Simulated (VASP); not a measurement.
Runs of VASP 6.6.1 on Mg. The structure is that of space group P6_3/mmc (No. 194), or close to it. The cells are those of the table. 

| task | cell | k mesh | gap on the mesh (eV) | pressure (GPa) |
| --- | --- | --- | --- | --- |
| relaxation of cell and atoms | relaxed to 100 GPa from a = 2.498, b = 2.498, c = 4.047 Å, angles 90.0, 90.0, 120.0°, 2 atoms | 18 × 18 × 10 | none | 100.0 |
| single point | a = 2.668, b = 2.668, c = 4.290 Å, angles 90.0, 90.0, 120.0°, 2 atoms | 15 × 15 × 8 | none | (a) |
| single point | a = 2.772, b = 2.772, c = 4.475 Å, angles 90.0, 90.0, 120.0°, 2 atoms | 18 × 18 × 10 | none | 30.6 |
| single point | a = 2.664, b = 2.664, c = 4.304 Å, angles 90.0, 90.0, 120.0°, 2 atoms | 18 × 18 × 10 | none | 51.2 |
| single point | a = 2.926, b = 2.926, c = 4.726 Å, angles 90.0, 90.0, 120.0°, 2 atoms | 18 × 18 × 10 | none | 12.2 |
| single point | a = 2.498, b = 2.498, c = 4.047 Å, angles 90.0, 90.0, 120.0°, 2 atoms | 18 × 18 × 10 | none | 103.1 |
| single point | a = 3.209, b = 3.209, c = 5.210 Å, angles 90.0, 90.0, 120.0°, 2 atoms | 6 × 6 × 4 | none | -3.0 |
| single point | a = 2.569, b = 2.569, c = 4.156 Å, angles 90.0, 90.0, 120.0°, 2 atoms | 18 × 18 × 10 | none | (b) |

Alike in all rows: level PBEsol+D3(BJ); potentials or basis VASP PAW PBE potentials, release 64 (Mg); no spin polarisation; cutoff (eV) 600; smearing gaussian 0.1 eV.

**Question.** Fill in the values left out.

**Answer.** (a) 51.3; (b) 77.1.

Caveats: some runs use coarse meshes; the PAW data sets were made with another functional, which shifts forces and pressure a little; the cell stands under pressure (at least some runs); the cell is relaxed towards a set pressure, so the run minimises the enthalpy, not the energy (at least some runs).

A gap of «none» marks levels without a gap at the run's occupations.

Wall times with 2 atoms in the input: PBEsol+D3(BJ) single point (7 runs), 16 to 56 s each; PBEsol+D3(BJ) cell relaxation, 38 s. They ran on one MPI rank of Intel Xeon (Emerald Rapids) or Intel Xeon 8481C. Launch command: `mpirun -np 1 vasp_std > vasp.out`. The times give a sense of scale, and aren't a controlled comparison. The hosts were shared with other jobs.
